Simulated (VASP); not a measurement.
Wanted: the native input for a VASP 6.6.1 run.

| Property | Result |
| --- | --- |
| Task | single point |
| Functional | LDA |
| Potentials or basis | VASP PAW LDA potentials, release 64 (Ag, Ti_sv) |
| Cutoff | 500 eV |
| k mesh | 6 × 6 × 6 |
| Occupations | fermi-dirac, width 0.1 eV |
| Spin | no spin polarisation |
| Dipole correction | no |
| Further INCAR settings | ALGO = Normal; EDIFF = 1e-06; NBANDS = 32 |

The structure of Ti3Ag lies in POSCAR:

```
Ti3Ag
1.0
    3.9905429495      0.0000000000      0.0000000000
    0.0000000000      3.9905429495      0.0000000000
    0.0000000000      0.0000000000      3.9905429495
Ag Ti
1 3
Direct
    0.0000000000      0.0000000000      0.0000000000
    0.0000000000      0.5000000000      0.5000000000
    0.5000000000      0.0000000000      0.5000000000
    0.5000000000      0.5000000000      0.0000000000
```

These files were run (other wordings do the same):

INCAR

```
  PREC = Accurate
  ENCUT = 500
  EDIFF = 1E-6
  ISMEAR = -1
  SIGMA = 0.1
  LREAL = False
  LASPH = True
  NELM = 120
  ALGO = Normal
  ISIF = 2
  LWAVE = False
  LCHARG = False
  NBANDS = 32
  GGA_COMPAT = False
```

KPOINTS

```
Automatic mesh
0
Gamma
  6 6 6
```

Potentials or basis: VASP PAW LDA potentials, release 64 (Ag, Ti_sv).

Run with:

```bash
$ cat potpaw_LDA.64/Ag/POTCAR potpaw_LDA.64/Ti_sv/POTCAR > POTCAR
$ mpirun -np 1 vasp_std > vasp.out
```

It gave:

```json
{
  "Pressure": "0.0 GPa",
  "Band gap on the k mesh": "zero (an odd number of electrons rules out a gap without spin polarisation)"
}
```

It took 56 s on 1 thread of Intel Xeon 8481C, with other jobs on the host, peak memory 0.17 GiB.
